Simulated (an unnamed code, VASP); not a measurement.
# One calculation of Si2NF2, two programs

```
Si N F
1.0
     3.20244    0.00000    0.00000
    -1.60122    2.77340    0.00000
     0.00000    0.00000    7.80944
Si N F
2 1 2
Direct
  0.33333 0.66667 0.34575
  0.66667 0.33333 0.65425
  0.00000 0.00000 0.50000
  0.33333 0.66667 0.79564
  0.66667 0.33333 0.20436
```

Change from the starting cell: species swapped into the La2GeI2 type (P-3m1, No. 164).

Alike in both runs: task relaxation of cell and atoms; functional PBE; k mesh 12 × 12 × 6; occupations gaussian, width 0.1 eV; no spin polarisation.

|  | VASP | unnamed code |
| --- | --- | --- |
| version | VASP 6.6.1 | unnamed code |
| potentials or method | VASP PAW PBE potentials, release 64 (Si, N, F) | scalar-relativistic, plane waves, PAW |
| plane-wave cutoff (eV) | 600 | 420 |
| valence electrons in the cell | 27 | 27 |

The unnamed code gave:

- gap on the k mesh at the Fermi level, each at its own relaxed structure (eV): none
- relaxed volume (Å³/atom): 14.04
- relaxed length of the cell vector where the two differ most in proportion (Å): 7.868

Problem. Estimate VASP's values.

Solution. gap on the k mesh at the Fermi level, each at its own relaxed structure (eV): none; relaxed volume (Å³/atom): 13.81; relaxed length of the cell vector where the two differ most in proportion (Å): 7.748.

A gap of «none» marks a metal or a gap that the smearing closes.

Run times:

|  | VASP | unnamed code |
| --- | --- | --- |
| wall time | not given | 109 s |
| run on | 1 core | 1 thread |
| processor | AMD EPYC 9R45 (Zen 5) | Arm Neoverse N1 |
| launch command | `mpirun -np 1 vasp_std > vasp.out` | `dft run input.yaml --threads 1 --pin off --max-ram 2560MiB --backend cpu --events-out ev --progress --plain --runs-dir out` |

Each time is that of a single run on a shared host, so it is rough. The unnamed code's time covers its whole relaxation, of 7 steps. The unnamed code was a development build. These times show the scale of the cost.
